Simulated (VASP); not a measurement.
# Al14GeO24 (a cell with a defect) in VASP: notebook

Al14GeO24 (a cell with a defect) is run at these levels: PBE; tasks: single point.

Everything below comes from runs of VASP 6.6.1. Logs are shortened: lines on timing, memory, paths and dates and some standing lists are left out, and cuts for length are marked.

### 1 The cell of the first run

The cell holds a defect, 39 atoms: a = 5.181 Å, b = 10.361 Å, c = 10.361 Å, α = 55.29°, β = 55.29°, γ = 55.29°.

### 2 Single point, PBE

Input file INCAR:

```
SYSTEM = Al14GeO24
  PREC = Accurate
  ENCUT = 520
  EDIFF = 1E-6
  ISMEAR = -1
  SIGMA = 0.01
  LREAL = Auto
  LASPH = .TRUE.
  NELM = 120
  ALGO = Normal
  ISIF = 2
  LWAVE = .FALSE.
  LCHARG = .FALSE.
  GGA = PE
  NELECT = 202.0
  NBANDS = 125
  GGA_COMPAT = .FALSE.
```

Input file KPOINTS:

```
Automatic mesh
0
Gamma
  1 1 1
  0.25 0.25 0.25
```

Input file POSCAR:

```
Al14GeO24
1.0
    2.4039417600      1.3879164200      4.3742070900
   -4.8078835200      2.7758328500      8.7484141900
    0.0000000000     -5.5516656900      8.7484141900
Ge Al O
1 14 24
Direct
    0.8481294143      0.4131245687      0.4194305603
    0.1441996613      0.0690257172      0.0780801271
    0.3142589497      0.1820019533      0.1846141904
    0.6505639502      0.3211027649      0.8275395817
    0.8498845874      0.4236935040      0.9325431701
    0.1483487696      0.0734446030      0.5759379646
    0.3542067437      0.1848938345      0.6611061922
    0.6544073785      0.8253647415      0.3203852577
    0.8552329881      0.9314531597      0.4218880248
    0.1663235632      0.5770002811      0.0669490113
    0.3781373657      0.6537693419      0.1837537450
    0.6397313238      0.8264078924      0.8266447031
    0.8482507345      0.9273786666      0.9261435489
    0.1398876317      0.5769003474      0.5781630776
    0.3509756250      0.6778700834      0.6735704441
    0.4461594110      0.0268403052      0.3744569529
    0.9748198002      0.1090729486      0.2706057782
    0.0778778097      0.3826741218      0.2137972961
    0.7437144595      0.2221549716      0.0293818075
    0.2182668969      0.2740028341      0.4830854444
    0.5542660994      0.4900598415      0.1060765800
    0.4415692370      0.0292309992      0.8738637236
    0.9419900193      0.1219199731      0.7855813299
    0.0544809353      0.3761188132      0.7224789003
    0.7524753062      0.2133128225      0.5402429083
    0.2506552974      0.2784308278      0.9710760572
    0.5512490664      0.4706410751      0.6283730965
    0.4354697931      0.5380111866      0.3837277360
    0.9439319254      0.6226575192      0.2807449307
    0.0651317271      0.8650273193      0.2207184401
    0.7549013143      0.7216412446      0.0265704774
    0.2502940657      0.7802420532      0.4742205852
    0.5683112001      0.9665347732      0.1226101461
    0.4430443482      0.5296862942      0.8687749887
    0.9413170745      0.6275180173      0.7760171844
    0.0553923808      0.8752092404      0.7213867452
    0.7481535989      0.7233066473      0.5289824074
    0.2444761130      0.7846281074      0.9649954726
    0.5568684327      0.9721170911      0.6240415225
```

Potentials or basis: VASP PAW PBE potentials, release 64 (Ge_d, Al, O).

Launch:

```bash
cat potpaw_PBE.64/Ge_d/POTCAR potpaw_PBE.64/Al/POTCAR potpaw_PBE.64/O/POTCAR > POTCAR
mpirun -np 1 vasp_std > vasp.out
```

OUTCAR:

```text
SYSTEM = Al14GeO24
   PREC = Accurate
   ENCUT = 520
   EDIFF = 1E-6
   ISMEAR = -1
   LREAL = Auto
   LASPH = .TRUE.
   NELM = 120
   ISIF = 2
   GGA = PE
   NELECT = 202.0

 ion  position               nearest neighbor table
   1  0.848  0.413  0.419-  20 1.84  18 1.87  28 1.89  25 1.90  29 1.97  27 2.01   6 2.75  10 2.87
                            14 2.87
   2  0.144  0.069  0.078-  17 1.86  30 1.89  22 1.89  19 1.90  33 2.03  26 2.04   3 2.67   9 2.75
                            13 2.82   5 2.83
   3  0.314  0.182  0.185-  18 1.82  17 1.85  16 1.90  19 1.98  26 1.98  33 2.11   2 2.67   8 2.87
                             4 2.87   6 3.22  10 3.26
   4  0.651  0.321  0.828-  23 1.86  26 1.87  27 1.89  19 1.95  34 1.97  24 1.99   5 2.69   7 2.83
                            15 2.86   3 2.87  13 3.23   5 3.27
   5  0.850  0.424  0.933-  21 1.77  26 1.85  35 1.92  19 1.99  24 2.03  34 2.05   4 2.69  10 2.74
                             2 2.83  14 2.84   4 3.27  12 3.28
   6  0.148  0.073  0.576-  25 1.82  36 1.87  20 1.89  16 1.90  39 1.98  23 2.02   7 2.62   1 2.75
                            13 2.81   9 2.83   3 3.22  15 3.24   7 3.26
   7  0.354  0.185  0.661-  25 1.80  24 1.88  20 1.88  22 1.98  39 1.99  23 2.04   6 2.62   4 2.83
                            12 2.88  14 3.23   6 3.26
   8  0.654  0.825  0.320-  33 1.85  29 1.88  32 1.90  30 1.94  16 1.98  37 2.01   9 2.69  15 2.83
                             3 2.87  11 2.91  13 3.23   9 3.26
   9  0.855  0.931  0.422-  17 1.77  39 1.88  32 1.89  16 1.99  37 2.03  30 2.05   8 2.69   2 2.75
                             6 2.83  14 2.84   8 3.26  12 3.30
  10  0.166  0.577  0.067-  18 1.83  21 1.86  34 1.87  31 1.90  38 1.96  29 2.03  11 2.63   5 2.74
                            13 2.81   1 2.87  15 3.24  11 3.25   3 3.26
  11  0.378  0.654  0.184-  28 1.81  21 1.82  31 1.90  30 1.94  29 2.01  38 2.16  10 2.63  12 2.87
[... 19 lines left out ...]
  26  0.251  0.278  0.971-   5 1.85   4 1.87   3 1.98   2 2.04
  27  0.551  0.471  0.628-   4 1.89  15 1.99  14 1.99   1 2.01
  28  0.435  0.538  0.384-  14 1.81  11 1.81   1 1.89
  29  0.944  0.623  0.281-   8 1.88   1 1.97  11 2.01  10 2.03
  30  0.065  0.865  0.221-   2 1.89  11 1.94   8 1.94   9 2.05
  31  0.755  0.722  0.027-  11 1.90  10 1.90  12 1.98  13 1.98
  32  0.250  0.780  0.474-   9 1.89   8 1.90  15 1.94  14 2.00
  33  0.568  0.967  0.123-  13 1.82   8 1.85   2 2.03   3 2.11
  34  0.443  0.530  0.869-  15 1.85  10 1.87   4 1.97   5 2.05
  35  0.941  0.628  0.776-  12 1.90   5 1.92  14 1.94  15 1.99
  36  0.055  0.875  0.721-  15 1.87   6 1.87  13 2.00  12 2.00
  37  0.748  0.723  0.529-  14 1.86  15 1.87   8 2.01   9 2.03
  38  0.244  0.785  0.965-  13 1.84  12 1.84  10 1.96  11 2.16
  39  0.557  0.972  0.624-   9 1.88  12 1.88   6 1.98   7 1.99

  LATTYP: Found a base centered monoclinic cell.
 ALAT       =    14.1357249055
 B/A-ratio  =     0.6802457681
 C/A-ratio  =     0.3664920511
 COS(beta)  =    -0.1016821385

  Lattice vectors:

 A1 = (   7.2118252800,  -1.3879164300,  -4.3742071000)
 A2 = (   2.4039417600,   6.9395821100,  -4.3742071000)
 A3 = (   2.4039417600,   1.3879164200,   4.3742070900)

Analysis of symmetry for initial positions (statically):
=====================================================================
 Subroutine PRICEL returns:
 Original cell was already a primitive cell.

 Routine SETGRP: Setting up the symmetry group for a
 base centered monoclinic supercell.

 Subroutine GETGRP returns: Found  1 space group operations
 (whereof  1 operations were pure point group operations)
 out of a pool of  4 trial point group operations.

The static configuration has the point symmetry C_1 .

Analysis of symmetry for dynamics (positions and initial velocities):
=====================================================================
 Subroutine PRICEL returns:
 Original cell was already a primitive cell.

 Routine SETGRP: Setting up the symmetry group for a
 base centered monoclinic supercell.

 Subroutine GETGRP returns: Found  1 space group operations
 (whereof  1 operations were pure point group operations)
 out of a pool of  4 trial point group operations.

The dynamic configuration has the point symmetry C_1 .

 Subroutine INISYM returns: Found  1 space group operations
 (whereof  1 operations are pure point group operations),
 and found     1 'primitive' translations

----------------------------------------------------------------------------------------

                                     Primitive cell

  volume of cell :     350.2659

[... 88 lines left out ...]
                38          38
                39          39

----------------------------------------------------------------------------------------

 KPOINTS: Automatic mesh

Automatic generation of k-mesh.
 Grid dimensions read from file:
 generate k-points for:    1    1    1

 Generating k-lattice:

  Cartesian coordinates                     Fractional coordinates (reciprocal lattice)
     0.207991728  0.120084080  0.076204287     1.000000000  0.000000000  0.000000000
    -0.103995864  0.060042040  0.038102144    -0.000000000  1.000000000  0.000000000
    -0.000000000 -0.120084080  0.038102144     0.000000000  0.000000000  1.000000000

  Length of vectors
     0.251967932  0.125983966  0.125983966

  Shift w.r.t. Gamma in fractional coordinates (k-lattice)
     0.250000000  0.250000000  0.250000000

 Subroutine IBZKPT returns following result:
 ===========================================

 Found      1 irreducible k-points:

 Following reciprocal coordinates:
            Coordinates               Weight
  0.250000  0.250000  0.250000      2.000000
   k-points           NKPTS =      1   k-points in BZ     NKDIM =      1   number of bands    NBANDS=    125
   number of dos      NEDOS =    301   number of ions     NIONS =     39
   total plane-waves  NPLWV = 256000
   dimension x,y,z NGX =    40 NGY =   80 NGZ =   80
   dimension x,y,z NGXF=    80 NGYF=  160 NGZF=  160
   ions per type =               1  14  24
   NGX,Y,Z   is equivalent  to a cutoff of  12.84, 12.84, 12.84 a.u.
   NGXF,Y,Z  is equivalent  to a cutoff of  25.67, 25.67, 25.67 a.u.
 SYSTEM =  Al14GeO24
   PREC   = accura    normal or accurate (medium, high low for compatibility)
   ISTART =      0    job   : 0-new  1-cont  2-samecut
   ICHARG =      2    charge: 1-file 2-atom 10-const
   ISPIN  =      1    spin polarized calculation?
   LNONCOLLINEAR =      F non collinear calculations
   LSORBIT =      F    spin-orbit coupling
   LASPH  =      T    aspherical Exc in radial PAW
   ENCUT  =  520.0 eV  38.22 Ry    6.18 a.u.   9.63 19.27 19.27*2*pi/ulx,y,z
   NELM   =    120;   NELMIN=  2; NELMDL= -5     # of ELM steps
   EDIFF  = 0.1E-05   stopping-criterion for ELM
   LREAL  =      T    real-space projection
   EDIFFG = 0.1E-04   stopping-criterion for IOM
   NSW    =      0    number of steps for IOM
   IBRION =     -1    ionic relax: 0-MD 1-quasi-New 2-CG
   NFREE  =      0    steps in history (QN), initial steepest desc. (CG)
   ISIF   =      2    stress and relaxation
   ISYM   =      2    0-nonsym 1-usesym 2-fastsym
   POTIM  = 0.5000    time-step for ionic-motion
   TEBEG  =    0.0;   TEEND  =   0.0 temperature during run
   PSTRESS=    0.0 pullay stress
   NELECT =     202.0000    total number of electrons
   NUPDOWN=      -1.0000    fix difference up-down
   EMIN   =  10.00;   EMAX   =-10.00  energy-range for DOS
   EFERMI =   0.00;   METHOD = LEGACY
   ISMEAR =    -1;   SIGMA  =   0.01  broadening in eV -4-tet -1-fermi 0-gaus
   EFERMI_NEDOS =   21; number of points for ismear=-14 and -15
   IALGO  =     38    algorithm
   IMIX   =      4    mixing-type and parameters
     AMIX     =   0.40;   BMIX     =  1.00
     AMIX_MAG =   1.60;   BMIX_MAG =  1.00
  volume/ion in A,a.u.               =       8.98        60.61
  Fermi-wavevector in a.u.,A,eV,Ry     =   1.362676  2.575085 25.264474  1.856886
  Thomas-Fermi vector in A             =   2.489145
   LORBIT       =      0    0 simple, 1 ext, 2 COOP (PROOUT), +10 PAW based schemes
   GGA     = PE    functional components
   LHFCALC =     F    Hartree Fock is set to
   AEXX    =    0.0000 exact exchange contribution
   IVDW    =     0    specifies the selected vdW correction
   LEPSILON=     F    determine dielectric tensor
   LRPA    =     F    only Hartree local field effects (RPA)
 non-spin polarized calculation
  energy-cutoff  :      520.00
  volume of cell :      350.27
 maximum number of plane-waves:      9444
 NGX is ok and might be reduce to    40
   NGX = 19   NGY = 39   NGZ = 39

 number of electron     202.0000010 magnetization

 Free energy of the ion-electron system (eV)
  ---------------------------------------------------
  ext. energy  EPLUGINS =         0.00000000
  ---------------------------------------------------
  free energy    TOTEN  =      -271.24393157 eV

  energy without entropy =     -271.24393157  energy(sigma->0) =     -271.24393157

 E-fermi :   6.3536     XC(G=0): -11.4958

 val. band max:        6.0535554204   @ k =   0.2500   0.2500   0.2500
 cond. band min:      11.0365878653   @ k =   0.2500   0.2500   0.2500
 fundamental gap:      4.9830324449
 Fermi energy:         6.3536462612

 k-point     1 :       0.2500    0.2500    0.2500
  band No.  band energies     occupation
      1     -17.8825      2.00000
      2     -17.8702      2.00000
      3     -17.6937      2.00000
      4     -17.6465      2.00000
      5     -17.6425      2.00000
      6     -13.6605      2.00000
[... 105 lines left out ...]
    112      15.0883      0.00000
    113      15.2883      0.00000
 [bands above 113 left out]

------------------------ aborting loop because EDIFF is reached ----------------------------------------

  FORCE on cell =-STRESS in cart. coord.  units (eV):
  Direction    XX          YY          ZZ          XY          YZ          ZX
  --------------------------------------------------------------------------------------
  -------------------------------------------------------------------------------------
  Total       25.1846175     26.9434515     30.2282425      0.3947620     -0.5218138     -0.5236875
  in kB      115.1988390    123.2440531    138.2692607      1.8057102     -2.3868675     -2.3954380
  external PRESSURE =     125.5707176 kB  Pullay stress =       0.0000000 kB

 VOLUME and BASIS-vectors are now :
 -----------------------------------------------------------------------------
  energy-cutoff  :      520.00
  volume of cell :      350.27
      direct lattice vectors                 reciprocal lattice vectors
     2.403941760  1.387916420  4.374207090     0.207991728  0.120084080  0.076204287
    -4.807883520  2.775832850  8.748414190    -0.103995864  0.060042040  0.038102144
     0.000000000 -5.551665690  8.748414190    -0.000000000 -0.120084080  0.038102144

 POSITION                                       TOTAL-FORCE (eV/Angst)
 -----------------------------------------------------------------------------------
      0.05260     -0.00464     10.99343         0.000391      0.027291     -0.012686
      0.01478     -0.04173      1.91770        -0.005556      0.009317     -0.010228
     -0.11958     -0.08354      4.58194        -0.011736     -0.001253      0.006996
      0.02009     -2.79997     12.89450        -0.003242     -0.007855     -0.014290
      0.00600     -2.82150     15.58249         0.012682     -0.009395      0.010891
      0.00351     -2.78765      6.32998         0.026433      0.004761     -0.012107
[... 31 lines left out ...]
     -3.18469     -2.84002     16.37582        -0.002359      0.004232     -0.000413
     -3.33515      0.00685     16.39971         0.005828     -0.004979     -0.008214
 -----------------------------------------------------------------------------------
    total drift:                               -0.007767      0.007205     -0.007877

  FREE ENERGIE OF THE ION-ELECTRON SYSTEM (eV)
  ---------------------------------------------------
  free  energy   TOTEN  =      -271.2439315745 eV

  energy  without entropy=     -271.2439315745  energy(sigma->0) =     -271.24393157
```

Wall time 6.4 min (1 thread of Intel Xeon (Emerald Rapids), shared host); peak memory 0.54 GiB.

What came out:

| Property | Result |
| --- | --- |
| Free energy | -271.2439 eV |
| Largest force | 0.030 eV/Å |

Forces on the atoms (eV/Å):
```
Ge   0.000  0.027 -0.013
Al  -0.006  0.009 -0.010
Al  -0.012 -0.001  0.007
Al  -0.003 -0.008 -0.014
Al   0.013 -0.009  0.011
Al   0.026  0.005 -0.012
Al   0.007  0.010  0.006
Al  -0.010  0.001 -0.005
Al  -0.016 -0.009  0.016
Al  -0.001 -0.004 -0.015
Al   0.010 -0.015  0.005
Al   0.005  0.007 -0.012
Al  -0.002  0.004  0.006
Al  -0.003  0.002 -0.012
Al  -0.003  0.000  0.013
O    0.005 -0.009 -0.002
O    0.005 -0.002  0.002
O    0.005  0.005 -0.001
O    0.003 -0.003 -0.006
O   -0.006 -0.008  0.021
O   -0.003  0.006  0.010
O   -0.008  0.007  0.000
O    0.000  0.002 -0.002
O    0.005  0.000  0.003
O   -0.015 -0.019  0.009
O    0.003  0.010 -0.001
O    0.015  0.008 -0.006
O   -0.016  0.012  0.006
O   -0.003 -0.011  0.006
O    0.006  0.004 -0.005
O   -0.004 -0.005 -0.004
O    0.004 -0.002  0.003
O    0.002  0.001  0.007
O   -0.008 -0.006  0.003
O   -0.004 -0.001  0.002
O    0.001 -0.006 -0.005
O    0.004 -0.002 -0.001
O   -0.002  0.004  0.000
O    0.006 -0.005 -0.008
```

Levels at points of the mesh, in eV from the Fermi level:
| k point | band 97 | band 98 | band 99 | band 100 | band 101 | band 102 | band 103 | band 104 | band 105 | band 106 |
| --- | --- | --- | --- | --- | --- | --- | --- | --- | --- | --- |
| (0.25, 0.25, 0.25) | -1.04 | -0.98 | -0.75 | -0.51 | -0.30 | 4.68 | 6.23 | 7.95 | 8.01 | 8.08 |

Caveat: the k points lie up to 1.22 Å⁻¹ apart, too coarse for converged energies, forces and pressures; the cell carries a net charge on a neutralising background, which shifts energy and pressure; the cell is charged against a uniform background, so pressure and absolute levels hang on convention.

### 3 Single point, PBE

Input file INCAR:

```
ALGO = Normal
EDIFF = 1E-6
ENCUT = 520
GGA = PE
GGA_COMPAT = False
ISIF = 2
ISMEAR = -1
LASPH = True
LCHARG = False
LREAL = Auto
LWAVE = False
NBANDS = 125
NELECT = 202.0
NELM = 120
PREC = Accurate
SIGMA = 0.01
```

KPOINTS is that of step 2.

Input file POSCAR:

```
Al14GeO24
1.0
    2.4039417600      1.3879164200      4.3742070900
   -4.8078835200      2.7758328500      8.7484141900
    0.0000000000     -5.5516656900      8.7484141900
Ge Al O
1 14 24
Direct
    0.8496624411      0.4129823478      0.4191522961
    0.1457326644      0.0688834986      0.0778018455
    0.3157920109      0.1818597724      0.1843358921
    0.6520969951      0.3209606039      0.8272612890
    0.8514175511      0.4235512774      0.9322648801
    0.1498819079      0.0733023951      0.5756596193
    0.3557396476      0.1847516461      0.6608279013
    0.6559404137      0.8252224781      0.3201070153
    0.8567660646      0.9313109818      0.4216097360
    0.1678565928      0.5768580835      0.0666707183
    0.3796702989      0.6536271674      0.1834754580
    0.6412643789      0.8262656953      0.8263663695
    0.8497838597      0.9272364625      0.9258652613
    0.1414206459      0.5767581484      0.5778848062
    0.3525087780      0.6777278523      0.6732921551
    0.4476923312      0.0266980866      0.3741786843
    0.9763528818      0.1089307723      0.2703274830
    0.0794108106      0.3825319304      0.2135190288
    0.7452475254      0.2220127928      0.0291034601
    0.2197998728      0.2738606473      0.4828072120
    0.5557992212      0.4899176422      0.1057982204
    0.4431023297      0.0290887235      0.8735854614
    0.9435230443      0.1217777937      0.7853030369
    0.0560141174      0.3759765952      0.7222005649
    0.7540085036      0.2131706238      0.5399645747
    0.2521883265      0.2782885741      0.9707978085
    0.5527820423      0.4704988850      0.6280948329
    0.4370028773      0.5378689927      0.3834494018
    0.9454650989      0.6225152963      0.2804666259
    0.0666647107      0.8648851547      0.2204400875
    0.7564344103      0.7214990241      0.0262921867
    0.2518270543      0.7800999248      0.4739422451
    0.5698441685      0.9663926287      0.1223318408
    0.4445774094      0.5295440685      0.8684966596
    0.9428501630      0.6273758230      0.7757388290
    0.0569253678      0.8750670126      0.7211085169
    0.7496867575      0.7231644213      0.5287040468
    0.2460092303      0.7844859066      0.9647171316
    0.5584015293      0.9719748275      0.6237632992
```

Potentials or basis: VASP PAW PBE potentials, release 64 (Ge_d, Al, O).

Launch:

```bash
cat potpaw_PBE.64/Ge_d/POTCAR potpaw_PBE.64/Al/POTCAR potpaw_PBE.64/O/POTCAR > POTCAR
mpirun -np 1 vasp_std > vasp.out
```

Run time: 2.5 min. Hardware: 1 thread of Intel Xeon (Emerald Rapids), shared host; peak memory 0.55 GiB.

Results (log left out):

```
Free energy   : -271.2439 eV
Largest force : 0.031 eV/Å
```

Forces in eV/Å, atoms in the order of the input:
```
Ge   0.000  0.028 -0.013
Al  -0.005  0.008 -0.009
Al  -0.011 -0.001  0.007
Al  -0.004 -0.008 -0.014
Al   0.012 -0.010  0.012
Al   0.025  0.004 -0.014
Al   0.007  0.010  0.006
Al  -0.010  0.001 -0.005
Al  -0.017 -0.010  0.016
Al  -0.001 -0.004 -0.015
Al   0.011 -0.015  0.004
Al   0.004  0.006 -0.014
Al  -0.003  0.003  0.005
Al  -0.002  0.001 -0.013
Al  -0.003  0.000  0.012
O    0.007 -0.009 -0.001
O    0.007 -0.001  0.003
O    0.006  0.007 -0.002
O    0.003 -0.003 -0.007
O   -0.006 -0.008  0.021
O   -0.003  0.006  0.008
O   -0.008  0.006  0.001
O    0.000  0.003 -0.002
O    0.003  0.000  0.003
O   -0.015 -0.018  0.008
O    0.002  0.011  0.000
O    0.015  0.006 -0.004
O   -0.018  0.011  0.006
O   -0.002 -0.010  0.007
O    0.006  0.004 -0.004
O   -0.004 -0.006 -0.004
O    0.004 -0.001  0.003
O    0.001  0.000  0.007
O   -0.007 -0.007  0.003
O   -0.003 -0.001  0.002
O    0.000 -0.005 -0.005
O    0.003  0.002  0.001
O   -0.003  0.002  0.000
O    0.008 -0.004 -0.008
```

Levels at points of the mesh, in eV from the Fermi level:
| k point | band 98 | band 99 | band 100 | band 101 | band 102 | band 103 | band 104 | band 105 |
| --- | --- | --- | --- | --- | --- | --- | --- | --- |
| (0.25, 0.25, 0.25) | -0.97 | -0.74 | -0.51 | -0.29 | 4.69 | 6.23 | 7.95 | 8.02 |

Caveat: the k points lie up to 1.22 Å⁻¹ apart, too coarse for converged energies, forces and pressures; the cell carries a net charge on a neutralising background, which shifts energy and pressure; the cell is charged against a uniform background, so pressure and absolute levels hang on convention.
